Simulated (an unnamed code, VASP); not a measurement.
One calculation of Sr, two programs

The input INCAR:

```
SYSTEM = Sr
  PREC = Accurate
  ENCUT = 500
  EDIFF = 1E-6
  ISMEAR = 0
  SIGMA = 0.01
  LREAL = .False.
  LASPH = .True.
  NELM = 120
  ALGO = Normal
  ISIF = 2
  LWAVE = .False.
  LCHARG = .True.
  LELF = .True.
  LVHAR = .True.
  NBANDS = 11
  GGA_COMPAT = .False.
```

Contents of KPOINTS:

```
regular mesh
0
Gamma
  9 9 9
  0 0 0
```

POSCAR

```
Sr
1.0
    0.0000000000      2.9028949114      2.9028949114
    2.9028949114      0.0000000000      2.9028949114
    2.9028949114      2.9028949114      0.0000000000
Sr
1
Direct
    0.0000000000      0.0000000000      0.0000000000
```

Input for the unnamed code:

```yaml
crystal:
  lattice:
    - [0.0, 2.9028949114, 2.9028949114]
    - [2.9028949114, 0.0, 2.9028949114]
    - [2.9028949114, 2.9028949114, 0.0]
  atoms:
    - { symbol: Sr, position: [0.0, 0.0, 0.0] }
hamiltonian:
  xc: lda
  pseudopotentials:
    kind: paw
    paw:
      Sr: "pseudopotentials/Sr.paw"
basis:
  ecutwfc: 420
  fft_grid_basis: typed
kpoints:
  mp_grid: { grid: [9, 9, 9], shift: [0, 0, 0] }
magnetization:
  spin_polarized: false
scf:
  occupations: { method: gaussian, width: 0.01 }
  lower_state_search: "off"
output:
  stress: true
  write_density: true
  write_potential: true
  elf: true
  volumetric_format: npy
```

Alike in both runs: task single point; functional LDA; k mesh 9 × 9 × 9; occupations gaussian, width 0.01 eV; no spin polarisation.

|  | VASP | unnamed code |
| --- | --- | --- |
| version | VASP 6.6.1 | unnamed code |
| potentials or method | VASP PAW LDA potentials, release 64 (Sr_sv), cutoff 500 eV | plane waves (420 eV) with PAW, scalar-relativistic |
| valence electrons in the cell | 10 | 10 |

|  | VASP | unnamed code | unnamed code less VASP |
| --- | --- | --- | --- |
| gap on the k mesh at the Fermi level (eV) | 0.18 | 0.18 | -0.002 |
| pressure (GPa) | 0.0 | 0.0 | 0.00 |

LDA's correlation is that of Perdew and Zunger in VASP and of Perdew and Wang (1992) in the unnamed code.

How long it took:

|  | unnamed code | VASP |
| --- | --- | --- |
| wall time | 0.87 s | not given |
| run on | 2 threads | 1 core |
| processor | Arm Neoverse V1 | AMD EPYC 7R13 (Zen 3) |
| launch command | `dft run input.yaml --threads 2 --pin off --max-ram 5120MiB --backend cpu --events-out ev --progress --plain --runs-dir out` | `mpirun -np 1 vasp_std > vasp.out` |

Each time is that of a single run on a host shared with other jobs, which can slow it. A run may also have computed things that aren't shown. The unnamed code was a development build. These times show the scale of the cost.
